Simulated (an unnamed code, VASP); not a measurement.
AgPtC2N2: VASP beside the unnamed code

```
Ag Pt C N
1.0
     3.04088    0.00000    0.00000
    -0.43534    5.65916    0.00000
    -1.35744   -2.71786    5.13489
Ag Pt C N
1 1 2 2
Direct
  0.00000 0.00000 0.00000
  0.50000 0.50000 0.00000
  0.80379 0.80213 0.60369
  0.19621 0.19787 0.39631
  0.69005 0.68806 0.37737
  0.30995 0.31194 0.62263
```

Alike in both runs: task relaxation of cell and atoms; functional PBE; k mesh 6 × 4 × 4; occupations gaussian, width 0.1 eV; no spin polarisation.

|  | VASP | unnamed code |
| --- | --- | --- |
| version | VASP 6.6.1 | unnamed code |
| potentials or method | VASP PAW PBE potentials, release 64 (Ag, Pt, C, N) | scalar-relativistic, plane waves, PAW |
| plane-wave cutoff (eV) | 600 | 420 |
| valence electrons in the cell | 39 | 55 |

The unnamed code gave:

| Property | Result |
| --- | --- |
| gap on the k mesh at the Fermi level, each at its own relaxed structure (eV) | none |
| relaxed volume (Å³/atom) | 14.56 |
| relaxed length of the cell vector where the two differ most in proportion (Å) | 3.082 |

Task: Estimate VASP's values.

Result: gap on the k mesh at the Fermi level, each at its own relaxed structure (eV): none; relaxed volume (Å³/atom): 14.48; relaxed length of the cell vector where the two differ most in proportion (Å): 3.073.

A gap of «none» marks a metal or a gap that the smearing closes. VASP's potentials hold 39 valence electrons a cell and the unnamed code's 55, so a difference there can come from the potentials and not from the codes.

The k mesh is coarse, so the values compare programs but aren't converged. Spin-orbit coupling is off throughout. Noted on VASP's run: the standard files for N, O and F lose accuracy on very short bonds.

Run times:

|  | VASP | unnamed code |
| --- | --- | --- |
| wall time | not given | 13 s |
| run on | 1 core | 1 thread |
| processor | virtual AMD Turin | AMD EPYC 9R45 (Zen 5) |
| launch command | `mpirun -np 1 vasp_std > vasp.out` | `dft run input.yaml --threads 1 --pin off --max-ram 2560MiB --backend cpu --events-out ev --progress --plain --runs-dir out` |

Each run was timed once on a host shared with other jobs, which can slow it. The unnamed code's time covers its whole relaxation, of 5 steps. The unnamed code was a development build. These times show the scale of the cost.
